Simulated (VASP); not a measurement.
# Sb (Fd-3m) in VASP: electric field gradients with LDA

Aim: the electric field gradients of Sb with LDA.

Program: VASP 6.6.1. These are calculated values, not measurements. Logs are shortened: lines on timing, memory, paths and dates and some standing lists are left out, and cuts for length are marked.

## (1) The cell of the first run

It takes space group Fd-3m (No. 227, cubic). Conventional cell: a = 6.987 Å, b = 6.987 Å, c = 6.987 Å, α = 90.00°, β = 90.00°, γ = 90.00°. Within 4.0 Å of Sb (site symmetry -43m) lie 4 Sb at 3.03 Å.

This isn't the form of Sb at room conditions, which is rhombohedral.

## (2) Electric field gradients, LDA

File INCAR:

```
ALGO     = Normal         # electronic algorithm
EDIFF    = 1E-8           # SCF threshold, eV
ENCUT    = 400            # plane-wave cutoff, eV
GGA_COMPAT= F            
ISIF     = 2              # what is computed and relaxed
ISMEAR   = -1             # smearing method
LASPH    = T              # aspherical terms in the spheres
LCHARG   = F              # write CHGCAR
LEFG     = T            
LREAL    = F              # projectors in reciprocal space
LWAVE    = F              # write WAVECAR
NBANDS   = 12             # bands
NELM     = 120            # most SCF steps
PREC     = Accurate       # precision mode
SIGMA    = 0.05           # smearing width, eV
```

File KPOINTS:

```
k-points
0
Gamma
  10 10 10
```

File POSCAR:

```
Sb
1.0
    0.0000000000      3.4934453119      3.4934453119
    3.4934453119      0.0000000000      3.4934453119
    3.4934453119      3.4934453119      0.0000000000
Sb
2
Direct
    0.0000000000      0.0000000000      0.0000000000
    0.2500000000      0.2500000000      0.2500000000
```

Potentials or basis: VASP PAW LDA potentials, release 64 (Sb).

Run with:

```bash
> cat potpaw_LDA.64/Sb/POTCAR > POTCAR
> mpirun -np 1 vasp_std > vasp.out
```

OUTCAR:

```text
EDIFF = 1E-8
   ENCUT = 400
   ISIF = 2
   ISMEAR = -1
   LASPH = T
   LREAL = F
   NELM = 120
   PREC = Accurate

 ion  position               nearest neighbor table
   1  0.000  0.000  0.000-   2 3.03   2 3.03   2 3.03   2 3.03
   2  0.250  0.250  0.250-   1 3.03   1 3.03   1 3.03   1 3.03

  LATTYP: Found a face centered cubic cell.
 ALAT       =     6.9868906238

  Lattice vectors:

 A1 = (   0.0000000000,   3.4934453119,   3.4934453119)
 A2 = (   3.4934453119,   0.0000000000,   3.4934453119)
 A3 = (   3.4934453119,   3.4934453119,   0.0000000000)

Analysis of symmetry for initial positions (statically):
=====================================================================
 Subroutine PRICEL returns:
 Original cell was already a primitive cell.

 Routine SETGRP: Setting up the symmetry group for a
 face centered cubic supercell.

 Subroutine GETGRP returns: Found 48 space group operations
 (whereof 24 operations were pure point group operations)
 out of a pool of 48 trial point group operations.

The static configuration has the point symmetry T_d .
 The point group associated with its full space group is O_h .

Analysis of symmetry for dynamics (positions and initial velocities):
=====================================================================
 Subroutine PRICEL returns:
 Original cell was already a primitive cell.

 Routine SETGRP: Setting up the symmetry group for a
 face centered cubic supercell.

 Subroutine GETGRP returns: Found 48 space group operations
 (whereof 24 operations were pure point group operations)
 out of a pool of 48 trial point group operations.

The dynamic configuration has the point symmetry T_d .
 The point group associated with its full space group is O_h .

 Subroutine INISYM returns: Found 48 space group operations
 (whereof 24 operations are pure point group operations),
 and found     1 'primitive' translations

----------------------------------------------------------------------------------------

                                     Primitive cell

  volume of cell :      85.2691

  direct lattice vectors                    reciprocal lattice vectors
     0.000000000  3.493445312  3.493445312    -0.143125183  0.143125183  0.143125183
     3.493445312  0.000000000  3.493445312     0.143125183 -0.143125183  0.143125183
     3.493445312  3.493445312  0.000000000     0.143125183  0.143125183 -0.143125183

  length of vectors
     4.940477739  4.940477739  4.940477739     0.247900089  0.247900089  0.247900089

  position of ions in fractional coordinates (direct lattice)
     0.000000000  0.000000000  0.000000000
     0.250000000  0.250000000  0.250000000

  ion indices of the primitive-cell ions
   primitive index   ion index
                 1           1
                 2           2

----------------------------------------------------------------------------------------

 KPOINTS: k-points

Automatic generation of k-mesh.
 Grid dimensions read from file:
 generate k-points for:   10   10   10

 Generating k-lattice:

  Cartesian coordinates                     Fractional coordinates (reciprocal lattice)
    -0.014312518  0.014312518  0.014312518     0.100000000  0.000000000  0.000000000
     0.014312518 -0.014312518  0.014312518     0.000000000  0.100000000  0.000000000
     0.014312518  0.014312518 -0.014312518     0.000000000  0.000000000  0.100000000

  Length of vectors
     0.024790009  0.024790009  0.024790009

  Shift w.r.t. Gamma in fractional coordinates (k-lattice)
     0.000000000  0.000000000  0.000000000

 Subroutine IBZKPT returns following result:
 ===========================================

 Found     47 irreducible k-points:

 Following reciprocal coordinates:
            Coordinates               Weight
  0.000000  0.000000  0.000000      1.000000
  0.100000  0.000000  0.000000      8.000000
  0.200000  0.000000  0.000000      8.000000
  0.300000  0.000000  0.000000      8.000000
  0.400000  0.000000  0.000000      8.000000
  0.500000  0.000000  0.000000      4.000000
[... 16 lines left out ...]
  0.300000  0.300000  0.000000      6.000000
  0.400000  0.300000  0.000000     24.000000
 [... further k-points ...]
   k-points           NKPTS =     47   k-points in BZ     NKDIM =     47   number of bands    NBANDS=     12
   number of dos      NEDOS =    301   number of ions     NIONS =      2
   total plane-waves  NPLWV =  32768
   dimension x,y,z NGX =    32 NGY =   32 NGZ =   32
   dimension x,y,z NGXF=    64 NGYF=   64 NGZF=   64
   ions per type =               2
   NGX,Y,Z   is equivalent  to a cutoff of  10.77, 10.77, 10.77 a.u.
   NGXF,Y,Z  is equivalent  to a cutoff of  21.54, 21.54, 21.54 a.u.
 SYSTEM =  unknown system
   PREC   = accura    normal or accurate (medium, high low for compatibility)
   ISTART =      0    job   : 0-new  1-cont  2-samecut
   ICHARG =      2    charge: 1-file 2-atom 10-const
   ISPIN  =      1    spin polarized calculation?
   LNONCOLLINEAR =      F non collinear calculations
   LSORBIT =      F    spin-orbit coupling
   LASPH  =      T    aspherical Exc in radial PAW
   ENCUT  =  400.0 eV  29.40 Ry    5.42 a.u.   8.06  8.06  8.06*2*pi/ulx,y,z
   NELM   =    120;   NELMIN=  2; NELMDL= -5     # of ELM steps
   EDIFF  = 0.1E-07   stopping-criterion for ELM
   LREAL  =      F    real-space projection
   EDIFFG = 0.1E-06   stopping-criterion for IOM
   NSW    =      0    number of steps for IOM
   IBRION =     -1    ionic relax: 0-MD 1-quasi-New 2-CG
   NFREE  =      0    steps in history (QN), initial steepest desc. (CG)
   ISIF   =      2    stress and relaxation
   ISYM   =      2    0-nonsym 1-usesym 2-fastsym
   POTIM  = 0.5000    time-step for ionic-motion
   TEBEG  =    0.0;   TEEND  =   0.0 temperature during run
   PSTRESS=    0.0 pullay stress
   NELECT =      10.0000    total number of electrons
   NUPDOWN=      -1.0000    fix difference up-down
   EMIN   =  10.00;   EMAX   =-10.00  energy-range for DOS
   EFERMI =   0.00;   METHOD = LEGACY
   ISMEAR =    -1;   SIGMA  =   0.05  broadening in eV -4-tet -1-fermi 0-gaus
   EFERMI_NEDOS =   21; number of points for ismear=-14 and -15
   IALGO  =     38    algorithm
   IMIX   =      4    mixing-type and parameters
     AMIX     =   0.40;   BMIX     =  1.00
     AMIX_MAG =   1.60;   BMIX_MAG =  1.00
  volume/ion in A,a.u.               =      42.63       287.71
  Fermi-wavevector in a.u.,A,eV,Ry     =   0.801329  1.514292  8.736685  0.642128
  Thomas-Fermi vector in A             =   1.908795
   LORBIT       =      0    0 simple, 1 ext, 2 COOP (PROOUT), +10 PAW based schemes
   GGA     = CA    functional components
   LHFCALC =     F    Hartree Fock is set to
   AEXX    =    0.0000 exact exchange contribution
   IVDW    =     0    specifies the selected vdW correction
   LEPSILON=     F    determine dielectric tensor
   LRPA    =     F    only Hartree local field effects (RPA)
 non-spin polarized calculation
  energy-cutoff  :      400.00
  volume of cell :       85.27
 maximum number of plane-waves:      1572
   NGX = 17   NGY = 17   NGZ = 17

 number of electron      10.0000001 magnetization

 Free energy of the ion-electron system (eV)
  ---------------------------------------------------
  ext. energy  EPLUGINS =         0.00000000
  ---------------------------------------------------
  free energy    TOTEN  =        -8.75870929 eV

  energy without entropy =       -8.74545414  energy(sigma->0) =       -8.75208171

 E-fermi :   3.5979     XC(G=0):  -8.1346

 val. band max:        3.5846428121   @ k =   0.2000   0.2000   0.0000
 cond. band min:       3.6789442696   @ k =   0.3000   0.2000   0.0000
 fundamental gap:      0.0943014575
 Fermi energy:         3.5979113431

 k-point     1 :       0.0000    0.0000    0.0000
  band No.  band energies     occupation
      1      -7.7716      2.00000
      2      -1.7896      2.00000
      3       1.9540      2.00000
      4       1.9540      2.00000
      5       1.9540      2.00000
      6       4.2092      0.00001
      7       4.2092      0.00001
      8       4.2092      0.00001
      9       7.4842      0.00000
     10      10.0087      0.00000
     11      10.0087      0.00000
     12      11.1313      0.00000

 k-point     2 :       0.1000    0.0000    0.0000
  band No.  band energies     occupation
      1      -7.7038      2.00000
      2      -2.0652      2.00000
      3       1.8472      2.00000
      4       1.8472      2.00000
      5       1.9538      2.00000
      6       4.3635      0.00000
      7       4.3635      0.00000
      8       4.3771      0.00000
      9       7.8318      0.00000
     10       9.6840      0.00000
     11       9.6840      0.00000
     12      10.8531      0.00000

 k-point     3 :       0.2000    0.0000    0.0000
  band No.  band energies     occupation
      1      -7.5071      2.00000
      2      -2.7192      2.00000
      3       1.6176      2.00000
      4       1.6176      2.00000
      5       1.8436      2.00000
      6       4.7010      0.00000
      7       4.7010      0.00000
      8       4.9751      0.00000
      9       8.5597      0.00000
     10       9.3903      0.00000
     11       9.3903      0.00000
     12      10.5757      0.00000
[... 286 lines left out ...]
 k-point    23 :       0.3000    0.3000    0.0000
  band No.  band energies     occupation
      1      -6.9690      2.00000
      2      -3.8712      2.00000
      3       0.7315      2.00000
      4       0.7315      2.00000
      5       3.2706      1.99713
      6       3.3382      1.98896
      7       6.4495      0.00000
      8       6.4495      0.00000
      9       8.0463      0.00000
     10      10.2937      0.00000
     11      10.9171      0.00000
     12      12.9688      0.00000

 k-point    24 :       0.4000    0.3000    0.0000
  band No.  band energies     occupation
      1      -6.6617      2.00000
      2      -4.3767      2.00000
      3       0.4385      2.00000
      4       0.5991      2.00000
      5       3.2649      1.99744
      6       3.5751      1.22430
      7       6.6879      0.00000
      8       6.8040      0.00000
      9       8.5897      0.00000
     10      10.4475      0.00000
     11      11.2328      0.00000
     12      12.5034      0.00000

 [... further k-points ...]

------------------------ aborting loop because EDIFF is reached ----------------------------------------

  FORCE on cell =-STRESS in cart. coord.  units (eV):
  Direction    XX          YY          ZZ          XY          YZ          ZX
  --------------------------------------------------------------------------------------
  -------------------------------------------------------------------------------------
  Total       -1.2165743     -1.2165743     -1.2165743     -0.0000000      0.0000000      0.0000000
  in kB      -22.8590083    -22.8590083    -22.8590083     -0.0000000      0.0000000      0.0000000
  external PRESSURE =     -22.8590083 kB  Pullay stress =       0.0000000 kB

 VOLUME and BASIS-vectors are now :
 -----------------------------------------------------------------------------
  energy-cutoff  :      400.00
  volume of cell :       85.27
      direct lattice vectors                 reciprocal lattice vectors
     0.000000000  3.493445312  3.493445312    -0.143125183  0.143125183  0.143125183
     3.493445312  0.000000000  3.493445312     0.143125183 -0.143125183  0.143125183
     3.493445312  3.493445312  0.000000000     0.143125183  0.143125183 -0.143125183

 POSITION                                       TOTAL-FORCE (eV/Angst)
 -----------------------------------------------------------------------------------
      0.00000      0.00000      0.00000        -0.000000     -0.000000     -0.000000
      1.74672      1.74672      1.74672         0.000000      0.000000      0.000000
 -----------------------------------------------------------------------------------
    total drift:                               -0.000000      0.000000      0.000000

  FREE ENERGIE OF THE ION-ELECTRON SYSTEM (eV)
  ---------------------------------------------------
  free  energy   TOTEN  =        -8.7587092902 eV

  energy  without entropy=       -8.7454541368  energy(sigma->0) =       -8.75208171

 Electric field gradients (V/A^2)
---------------------------------------------------------------------
 ion       V_xx      V_yy      V_zz      V_xy      V_xz      V_yz
---------------------------------------------------------------------
   1       0.000     0.000     0.000     0.000     0.000     0.000
   2       0.000     0.000     0.000     0.000     0.000     0.000
---------------------------------------------------------------------

 Electric field gradients after diagonalization (V/A^2)
 (convention: |V_zz| > |V_xx| > |V_yy|)
----------------------------------------------------------------------
 ion       V_xx      V_yy      V_zz     asymmetry (V_yy - V_xx)/ V_zz
----------------------------------------------------------------------
   1      -0.000    -0.000     0.000       0.000
   2      -0.000    -0.000     0.000       0.000
----------------------------------------------------------------------

           NMR quadrupolar parameters

 Cq : quadrupolar parameter    Cq=e*Q*V_zz/h
 eta: asymmetry parameters     (V_yy - V_xx)/ V_zz
 Q  : nuclear electric quadrupole moment in mb (millibarn)
----------------------------------------------------------------------
 ion       Cq(MHz)       eta       Q (mb)
----------------------------------------------------------------------
   1       0.000       0.000       1.000
   2       0.000       0.000       1.000
----------------------------------------------------------------------
```

It took 19 s on 1 thread of Intel Xeon (Emerald Rapids), shared host; peak memory 0.16 GiB.

What came out:

* Free energy: -8.7587 eV
* Pressure: -2.3 GPa
* Band gap on the k mesh: zero (bands 5 and 6 overlap by 1.05 eV)
* Largest electric field gradient by atom: under 0.05 V/Å² on every atom

Levels at points of the mesh, in eV from the Fermi level:
```tsv
k point	band 2	band 3	band 4	band 5	band 6	band 7	band 8	band 9
(0.00, 0.00, 0.00)	-5.39	-1.64	-1.64	-1.64	0.61	0.61	0.61	3.89
(0.50, 0.00, 0.00)	-7.99	-2.41	-2.41	-2.17	1.64	1.64	3.98	5.57
(0.50, 0.50, 0.00)	-9.23	-3.25	-3.25	-0.40	-0.40	4.18	4.18	6.12
```

Caveat: spin-orbit coupling is left out, which moves the levels of the heavy elements.

The gap in the log of VASP goes by the Fermi energy; the results here count the filled bands.